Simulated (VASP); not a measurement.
# HfC in VASP: a series of runs

The runs below take HfC through relaxation of shape and atoms at fixed volume, single point, relaxation of cell and atoms, with PBEsol.

Program: VASP 6.6.1. These are calculated values, not measurements. Logs are shortened: lines on timing, memory, paths and dates and some standing lists are left out, and cuts for length are marked.

### Step 1. The cell of the first run

It takes space group P-6m2 (No. 187, hexagonal). Conventional cell: a = 3.226 Å, b = 3.226 Å, c = 2.903 Å, α = 90.00°, β = 90.00°, γ = 120.00°. Within 3.1 Å of Hf (site symmetry -6m2) lie 6 C at 2.36 Å and 2 Hf at 2.90 Å. Within 3.1 Å of C (site symmetry -6m2) lie 6 Hf at 2.36 Å and 2 C at 2.90 Å.

### Step 2. Relaxation of shape and atoms at fixed volume, PBEsol (13.08 Å³/atom)

INCAR reads:

```
SYSTEM = HfC
  PREC = Accurate
  ENCUT = 600
  EDIFF = 1E-6
  ISMEAR = 0
  SIGMA = 0.05
  LREAL = .FALSE.
  LASPH = .TRUE.
  NELM = 100
  ALGO = Normal
  ISIF = 4
  LWAVE = .FALSE.
  LCHARG = .FALSE.
  GGA = PS
  IBRION = 2
  NSW = 60
  EDIFFG = -0.01
```

KPOINTS reads:

```
regular mesh
0
G
  12 12 10
  0 0 0
```

POSCAR reads:

```
HfC
1.0
    3.2255186010      0.0000000000      0.0000000000
   -1.6127593005      2.7933810488      0.0000000000
    0.0000000000      0.0000000000      2.9030345009
Hf C
1 1
Direct
    0.0000000000      0.0000000000      0.0000000000
    0.6666666667      0.3333333333      0.5000000000
```

Potentials or basis: VASP PAW PBE potentials, release 64 (Hf_pv, C).

The run is started by

```sh
cat potpaw_PBE.64/Hf_pv/POTCAR potpaw_PBE.64/C/POTCAR > POTCAR
mpirun -np 1 vasp_std > vasp.out
```

OUTCAR:

```text
SYSTEM = HfC
   PREC = Accurate
   ENCUT = 600
   EDIFF = 1E-6
   ISMEAR = 0
   LREAL = .FALSE.
   LASPH = .TRUE.
   NELM = 100
   ISIF = 4
   GGA = PS
   IBRION = 2
   NSW = 60
   EDIFFG = -0.01

 ion  position               nearest neighbor table
   1  0.000  0.000  0.000-   2 2.36   2 2.36   2 2.36   2 2.36   2 2.36   2 2.36
   2  0.667  0.333  0.500-   1 2.36   1 2.36   1 2.36   1 2.36   1 2.36   1 2.36

  LATTYP: Found a hexagonal cell.
 ALAT       =     3.2255186010
 C/A-ratio  =     0.9000210075

  Lattice vectors:

 A1 = (   3.2255186010,   0.0000000000,   0.0000000000)
 A2 = (  -1.6127593005,   2.7933810488,   0.0000000000)
 A3 = (   0.0000000000,   0.0000000000,   2.9030345009)

Analysis of symmetry for initial positions (statically):
=====================================================================
 Subroutine PRICEL returns:
 Original cell was already a primitive cell.

 Routine SETGRP: Setting up the symmetry group for a
 hexagonal supercell.

 Subroutine GETGRP returns: Found 12 space group operations
 (whereof 12 operations were pure point group operations)
 out of a pool of 24 trial point group operations.

The static configuration has the point symmetry D_3h.

Analysis of symmetry for dynamics (positions and initial velocities):
=====================================================================
 Subroutine PRICEL returns:
 Original cell was already a primitive cell.

 Routine SETGRP: Setting up the symmetry group for a
 hexagonal supercell.

 Subroutine GETGRP returns: Found 12 space group operations
 (whereof 12 operations were pure point group operations)
 out of a pool of 24 trial point group operations.

The dynamic configuration has the point symmetry D_3h.

 Subroutine INISYM returns: Found 12 space group operations
 (whereof 12 operations are pure point group operations),
 and found     1 'primitive' translations

----------------------------------------------------------------------------------------

                                     Primitive cell

  volume of cell :      26.1566

  direct lattice vectors                    reciprocal lattice vectors
     3.225518601  0.000000000  0.000000000     0.310027665  0.178994556  0.000000000
    -1.612759301  2.793381049  0.000000000     0.000000000  0.357989112  0.000000000
     0.000000000  0.000000000  2.903034501     0.000000000  0.000000000  0.344467143

  length of vectors
     3.225518601  3.225518601  2.903034501     0.357989112  0.357989112  0.344467143

  position of ions in fractional coordinates (direct lattice)
     0.000000000  0.000000000  0.000000000
     0.666666667  0.333333333  0.500000000

  ion indices of the primitive-cell ions
   primitive index   ion index
                 1           1
                 2           2

----------------------------------------------------------------------------------------

 KPOINTS: regular mesh

Automatic generation of k-mesh.
 Grid dimensions read from file:
 generate k-points for:   12   12   10

 Generating k-lattice:

  Cartesian coordinates                     Fractional coordinates (reciprocal lattice)
     0.025835639  0.014916213  0.000000000     0.083333333  0.000000000  0.000000000
     0.000000000  0.029832426  0.000000000     0.000000000  0.083333333  0.000000000
     0.000000000  0.000000000  0.034446714     0.000000000  0.000000000  0.100000000

  Length of vectors
     0.029832426  0.029832426  0.034446714

  Shift w.r.t. Gamma in fractional coordinates (k-lattice)
     0.000000000  0.000000000  0.000000000

 Subroutine IBZKPT returns following result:
 ===========================================

 Found    114 irreducible k-points:

 Following reciprocal coordinates:
            Coordinates               Weight
  0.000000  0.000000  0.000000      1.000000
  0.083333  0.000000  0.000000      6.000000
  0.166667  0.000000  0.000000      6.000000
  0.250000  0.000000  0.000000      6.000000
  0.333333  0.000000  0.000000      6.000000
  0.416667  0.000000  0.000000      6.000000
[... 16 lines left out ...]
  0.250000  0.000000  0.100000     12.000000
  0.333333  0.000000  0.100000     12.000000
 [... further k-points ...]
   k-points           NKPTS =    114   k-points in BZ     NKDIM =    114   number of bands    NBANDS=     11
   number of dos      NEDOS =    301   number of ions     NIONS =      2
   total plane-waves  NPLWV =  18816
   dimension x,y,z NGX =    28 NGY =   28 NGZ =   24
   dimension x,y,z NGXF=    56 NGYF=   56 NGZF=   48
   ions per type =               1   1
   NGX,Y,Z   is equivalent  to a cutoff of  14.43, 14.43, 13.74 a.u.
   NGXF,Y,Z  is equivalent  to a cutoff of  28.86, 28.86, 27.49 a.u.
 SYSTEM =  HfC
   PREC   = accura    normal or accurate (medium, high low for compatibility)
   ISTART =      0    job   : 0-new  1-cont  2-samecut
   ICHARG =      2    charge: 1-file 2-atom 10-const
   ISPIN  =      1    spin polarized calculation?
   LNONCOLLINEAR =      F non collinear calculations
   LSORBIT =      F    spin-orbit coupling
   LASPH  =      T    aspherical Exc in radial PAW
   ENCUT  =  600.0 eV  44.10 Ry    6.64 a.u.   6.44  6.44  5.80*2*pi/ulx,y,z
   NELM   =    100;   NELMIN=  2; NELMDL= -5     # of ELM steps
   EDIFF  = 0.1E-05   stopping-criterion for ELM
   LREAL  =      F    real-space projection
   EDIFFG = -.1E-01   stopping-criterion for IOM
   NSW    =     60    number of steps for IOM
   IBRION =      2    ionic relax: 0-MD 1-quasi-New 2-CG
   NFREE  =      1    steps in history (QN), initial steepest desc. (CG)
   ISIF   =      4    stress and relaxation
   ISYM   =      2    0-nonsym 1-usesym 2-fastsym
   POTIM  = 0.5000    time-step for ionic-motion
   TEBEG  =    0.0;   TEEND  =   0.0 temperature during run
   PSTRESS=    0.0 pullay stress
   NELECT =      14.0000    total number of electrons
   NUPDOWN=      -1.0000    fix difference up-down
   EMIN   =  10.00;   EMAX   =-10.00  energy-range for DOS
   EFERMI =   0.00;   METHOD = LEGACY
   ISMEAR =     0;   SIGMA  =   0.05  broadening in eV -4-tet -1-fermi 0-gaus
   EFERMI_NEDOS =   21; number of points for ismear=-14 and -15
   IALGO  =     38    algorithm
   IMIX   =      4    mixing-type and parameters
     AMIX     =   0.40;   BMIX     =  1.00
     AMIX_MAG =   1.60;   BMIX_MAG =  1.00
  volume/ion in A,a.u.               =      13.08        88.26
  Fermi-wavevector in a.u.,A,eV,Ry     =   1.329200  2.511823 24.038386  1.766772
  Thomas-Fermi vector in A             =   2.458380
   LORBIT       =      0    0 simple, 1 ext, 2 COOP (PROOUT), +10 PAW based schemes
   GGA     = PS    functional components
   LHFCALC =     F    Hartree Fock is set to
   AEXX    =    0.0000 exact exchange contribution
   IVDW    =     0    specifies the selected vdW correction
   LEPSILON=     F    determine dielectric tensor
   LRPA    =     F    only Hartree local field effects (RPA)
 conjugate gradient relaxation of ions
 non-spin polarized calculation
 Gauss-broadening in eV      SIGMA  =   0.05
  energy-cutoff  :      600.00
  volume of cell :       26.16
 maximum number of plane-waves:       888
 NGX is ok and might be reduce to    28

--------------------------------------- Ionic step        1  -------------------------------------------

 number of electron      14.0000001 magnetization

 Free energy of the ion-electron system (eV)
  ---------------------------------------------------
  ext. energy  EPLUGINS =         0.00000000
  ---------------------------------------------------
  free energy    TOTEN  =       -20.62361397 eV

  energy without entropy =      -20.62333312  energy(sigma->0) =      -20.62347354

------------------------ aborting loop because EDIFF is reached ----------------------------------------

  FORCE on cell =-STRESS in cart. coord.  units (eV):
  Direction    XX          YY          ZZ          XY          YZ          ZX
  --------------------------------------------------------------------------------------
  -------------------------------------------------------------------------------------
  Total       -0.7094864     -0.7094864     -0.9466440      0.0000000     -0.0000000      0.0000000
  in kB      -43.4583005    -43.4583005    -57.9849539      0.0000000     -0.0000000      0.0000000
  external PRESSURE =     -48.3005183 kB  Pullay stress =       0.0000000 kB
[... 57 lines left out ...]
  energy  without entropy=      -20.6235688802  energy(sigma->0) =      -20.62370614

--------------------------------------- Ionic step        3  -------------------------------------------

 number of electron      14.0000001 magnetization

 Free energy of the ion-electron system (eV)
  ---------------------------------------------------
  ext. energy  EPLUGINS =         0.00000000
  ---------------------------------------------------
  free energy    TOTEN  =       -20.62391552 eV

  energy without entropy =      -20.62362230  energy(sigma->0) =      -20.62376891

 E-fermi :   5.3722     XC(G=0): -12.1680

 val. band max:        5.3673263528   @ k =   0.3333   0.0000   0.0000
 cond. band min:       5.3816778191   @ k =   0.3333   0.3333   0.5000
 fundamental gap:      0.0143514663
 Fermi energy:         5.3721648042

 k-point     1 :       0.0000    0.0000    0.0000
  band No.  band energies     occupation
      1     -24.2728      2.00000
      2     -24.2728      2.00000
      3     -23.8468      2.00000
      4      -6.5143      2.00000
      5       3.7963      2.00000
      6       3.7963      2.00000
      7       4.2076      2.00000
      8       7.1345      0.00000
      9      10.2953      0.00000
     10      11.7156      0.00000
     11      11.7156      0.00000
[... 309 lines left out ...]
 k-point    24 :       0.3333    0.0000    0.1000
  band No.  band energies     occupation
      1     -24.7239      2.00000
      2     -24.3677      2.00000
      3     -23.8948      2.00000
      4      -4.5890      2.00000
      5       1.2480      2.00000
      6       4.5160      2.00000
      7       5.0422      2.00000
      8       5.5009      0.00027
      9      10.3875      0.00000
     10      10.7253      0.00000
     11      12.6751      0.00000

 [... further k-points ...]

------------------------ aborting loop because EDIFF is reached ----------------------------------------

  FORCE on cell =-STRESS in cart. coord.  units (eV):
  Direction    XX          YY          ZZ          XY          YZ          ZX
  --------------------------------------------------------------------------------------
  -------------------------------------------------------------------------------------
  Total       -0.7679207     -0.7679207     -0.7675948      0.0000000      0.0000000      0.0000000
  in kB      -47.0375886    -47.0375886    -47.0176251      0.0000000      0.0000000      0.0000000
  external PRESSURE =     -47.0309341 kB  Pullay stress =       0.0000000 kB
[... 17 lines left out ...]
  FREE ENERGIE OF THE ION-ELECTRON SYSTEM (eV)
  ---------------------------------------------------
  free  energy   TOTEN  =       -20.6239155209 eV

  energy  without entropy=      -20.6236222984  energy(sigma->0) =      -20.62376891

 reached required accuracy - stopping structural energy minimisation
```

Run time: 50 s. Hardware: 1 thread of Intel Xeon Platinum 8259CL at 2.50GHz (Skylake/Cascade Lake), shared host; peak memory 0.18 GiB.

Results:

```
Free energy               : -20.6239 eV
Energy gained by relaxing : 0.2 meV/atom
Ionic steps               : 3
Pressure after relaxing   : -4.7 GPa
Band gap on the k mesh    : zero (bands 7 and 8 overlap by 0.01 eV)
```

The path:
```csv
step,energy change (eV),largest force (eV/Å),pressure (GPa),volume (Å³)
1,0.0000,0.0000,-4.83,26.16
2,-0.0002,0.0000,-4.64,26.16
3,-0.0003,0.0000,-4.70,26.16
```

Final structure:
```xyz
2
Lattice="3.2296 0.0000 0.0000 -1.6148 2.7970 0.0000 0.0000 0.0000 2.8956" Properties=species:S:1:pos:R:3 pbc="T T T"
Hf    0.0000    0.0000    0.0000
C     1.6148    0.9323    1.4478
```

Caveat: the PAW data sets were made with another functional, which shifts forces and pressure a little; spin-orbit coupling is left out, which moves the levels of the heavy elements.

[end of part 1 of 2]

The gap in the log of VASP goes by the Fermi energy; the results here count the filled bands.